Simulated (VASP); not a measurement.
The system is La2Hf2O.

```
La Hf O
1.0
     4.43701    0.00000    0.00000
     0.00000    4.43701    0.00000
     0.00000    0.00000    5.90282
La Hf O
2 2 1
Direct
  0.00000 0.00000 0.00000
  0.50000 0.50000 0.00000
  0.00000 0.50000 0.50000
  0.50000 0.00000 0.50000
  0.50000 0.50000 0.50000
```

The cell was generated, and may not be a known phase.

| Property | Result |
| --- | --- |
| Program | VASP 6.6.1 |
| Task | relaxation of cell and atoms |
| Functional | PBE |
| Potentials or basis | VASP PAW PBE potentials, release 64 (La, Hf_pv, O) |
| Cutoff | 600 eV |
| k mesh | 4 × 4 × 4 |
| Occupations | gaussian, width 0.1 eV |
| Spin | no spin polarisation |

At the start: pressure -2.1 GPa; volume 23.24 Å³/atom.

Q: Where does the relaxation end?

A: Over 8 steps the energy falls by 55.8 meV/atom and the volume is 22.22 Å³/atom (-4.4 %); space group P4/mmm (No. 123, to 0.1 Å) before and after.

The path:
| step | energy change (eV) | largest force (eV/Å) | pressure (GPa) | volume (Å³) |
| --- | --- | --- | --- | --- |
| 1 | 0.0000 | 0.0000 | -2.09 | 116.21 |
| 2 | -0.2454 | 0.0000 | 0.29 | 111.02 |
| 3 | -0.2638 | 0.0000 | 1.31 | 109.49 |
| 4 | -0.2642 | 0.0000 | 1.53 | 109.20 |
| 5 | -0.2763 | 0.0000 | -0.75 | 112.17 |
| 6 | -0.2785 | 0.0000 | -0.16 | 111.32 |
| 7 | -0.2785 | 0.0000 | -0.11 | 111.27 |
| 8 | -0.2788 | 0.0000 | 0.01 | 111.12 |

Final structure:
```cif
data_structure
_symmetry_space_group_name_H-M 'P 1'
_symmetry_Int_Tables_number 1
_cell_length_a 4.5279
_cell_length_b 4.5279
_cell_length_c 5.4200
_cell_angle_alpha 90.000
_cell_angle_beta 90.000
_cell_angle_gamma 90.000
_cell_volume 111.12
loop_
_atom_site_label
_atom_site_type_symbol
_atom_site_fract_x
_atom_site_fract_y
_atom_site_fract_z
_atom_site_occupancy
La1 La 0.00000 0.00000 0.00000 1
La2 La 0.50000 0.50000 0.00000 1
Hf1 Hf 0.00000 0.50000 0.50000 1
Hf2 Hf 0.50000 0.00000 0.50000 1
O1 O 0.50000 0.50000 0.50000 1
```

Timing: the PBE cell relaxation behind this (5 atoms in its input) needed 4.4 min of wall time on one MPI rank of Intel Xeon 6975P-C (Granite Rapids). Command: `mpirun -np 1 vasp_std > vasp.out`. The host was shared with other jobs.
